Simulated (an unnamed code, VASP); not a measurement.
**AlNi3: VASP beside the unnamed code**

```
Ni Al
1.0
     3.54639    0.00000    0.00000
     0.00000    3.54639    0.00000
     0.00000    0.00000    3.54639
Ni Al
3 1
Direct
  0.50000 0.50000 0.00000
  0.50000 0.00000 0.50000
  0.00000 0.50000 0.50000
  0.00000 0.00000 0.00000
```

Alike in both runs: task single point; functional r2SCAN; k mesh 8 × 8 × 8; occupations fermi-dirac, width 0.05 eV; collinear spin.

|  | VASP | unnamed code |
| --- | --- | --- |
| version | VASP 6.6.1 | unnamed code |
| potentials or method | VASP PAW PBE potentials, release 64 (Ni, Al) | unnamed-code PAW |
| plane-wave cutoff (eV) | 520 | 500 |
| valence electrons in the cell | 33 | 57 |

The unnamed code gave:

| Property | Result |
| --- | --- |
| gap on the k mesh at the Fermi level (eV) | none |
| pressure (GPa) | -3.4 |
| net moment per atom (μB) | 0.22 |
| size of the moment on the site where the two differ most (μB) | 0.36 |

Q: Which values does VASP return?

A: gap on the k mesh at the Fermi level (eV): none; pressure (GPa): -3.2; net moment per atom (μB): 0.21; size of the moment on the site where the two differ most (μB): 0.32.

VASP's potentials were made for PBE, not for r2SCAN. Site moments also hang on the region over which each program counts them. A gap of «none» marks a metal or a gap that the smearing closes. VASP's potentials hold 33 valence electrons a cell and the unnamed code's 57, so a difference there can come from the potentials and not from the codes.

Noted on the unnamed code's run: the magnetic or orbital state may not be the lowest.

Time and hardware:

|  | VASP | unnamed code |
| --- | --- | --- |
| wall time | not given | 18 s |
| run on | 1 core | 2 threads |
| processor | Intel Xeon 6975P-C (Granite Rapids) | AMD EPYC 7R43 (Zen 3) |
| launch command | `mpirun -np 1 vasp_std > vasp.out` | `dft run input.yaml --threads 2 --pin off --max-ram 5632MiB --backend cpu --events-out ev --progress --plain --runs-dir out` |

Each time is that of a single run on a host shared with other jobs, which can slow it. A run may also have computed things that aren't shown. The unnamed code was a development build.
